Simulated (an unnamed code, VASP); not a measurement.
**Na3SbH in VASP and in the unnamed code**

INCAR

```
SYSTEM = Na3SbH
ALGO = Normal
EDIFF = 1E-7
EDIFFG = -0.005
ENCUT = 500
GGA_COMPAT = .False.
IBRION = 2
ISIF = 3
ISMEAR = -1
LASPH = .True.
LCHARG = .False.
LREAL = .False.
LWAVE = .False.
NELM = 120
NELMIN = 4
NSW = 70
PREC = Accurate
SIGMA = 0.05
```

Contents of KPOINTS:

```
k-points
0
Gamma
  7 7 7
  0 0 0
```

Contents of POSCAR:

```
Na3SbH
1.0
    4.7292111613      0.0000000000      0.0000000000
    0.0000000000      4.7292111613      0.0000000000
    0.0000000000      0.0000000000      4.7292111613
Sb H Na
1 1 3
Direct
    0.0000000000      0.0000000000      0.0000000000
    0.5000000000      0.5000000000      0.5000000000
    0.5000000000      0.5000000000      0.0000000000
    0.5000000000      0.0000000000      0.5000000000
    0.0000000000      0.5000000000      0.5000000000
```

Input for the unnamed code:

```yaml
crystal:
  lattice:
    - [4.7292111613, 0.0, 0.0]
    - [0.0, 4.7292111613, 0.0]
    - [0.0, 0.0, 4.7292111613]
  atoms:
    - { symbol: Sb, position: [0.0, 0.0, 0.0] }
    - { symbol: H, position: [0.5, 0.5, 0.5] }
    - { symbol: Na, position: [0.5, 0.5, 0.0] }
    - { symbol: Na, position: [0.5, 0.0, 0.5] }
    - { symbol: Na, position: [0.0, 0.5, 0.5] }
kpoints:
  mp_grid: { grid: [7, 7, 7] }
scf:
  occupations: { method: fermi_dirac, width: 0.05 }
hamiltonian:
  xc: lda
  pseudopotentials: { kind: paw }
output:
  forces: true
  stress: true
relax:
  f_tol: 0.005
  max_steps: 50
  cell: {}
```

Alike in both runs: task relaxation of cell and atoms; functional LDA; k mesh 7 × 7 × 7; occupations fermi-dirac, width 0.05 eV; no spin polarisation.

```csv
,VASP,unnamed code
version,VASP 6.6.1,unnamed code
potentials or method,"VASP PAW LDA potentials, release 64 (Sb, H, Na_pv)","PAW with the unnamed code's default frozen-core files, scalar-relativistic"
plane-wave cutoff (eV),500,420
valence electrons in the cell,27,43
```

|  | VASP | unnamed code | unnamed code less VASP |
| --- | --- | --- | --- |
| relaxed volume (Å³/atom) | 19.95 | 19.90 | -0.046 |
| relaxed length of the cell vector where the two differ most in proportion (Å) | 4.637 | 4.634 | -0.0035 |

LDA's correlation is that of Perdew and Zunger in VASP and of Perdew and Wang (1992) in the unnamed code. VASP's potentials hold 27 valence electrons a cell and the unnamed code's 43, so a difference there can come from the potentials and not from the codes.

Spin-orbit coupling is off throughout.

Run times:

|  | VASP | unnamed code |
| --- | --- | --- |
| wall time | not given | 8.3 s |
| run on | 1 core | 2 threads |
| processor | Intel Xeon 8481C | Intel Xeon at 2.7 GHz |
| launch command | `mpirun -np 1 vasp_std > vasp.out` | `dft run input.yaml --threads 2 --pin off --max-ram 5120MiB --backend cpu --events-out ev --progress --plain --runs-dir out` |

Each run was timed once on a host shared with other jobs, which can slow it. The unnamed code's time covers its whole relaxation, of 4 steps. The unnamed code was a development build.
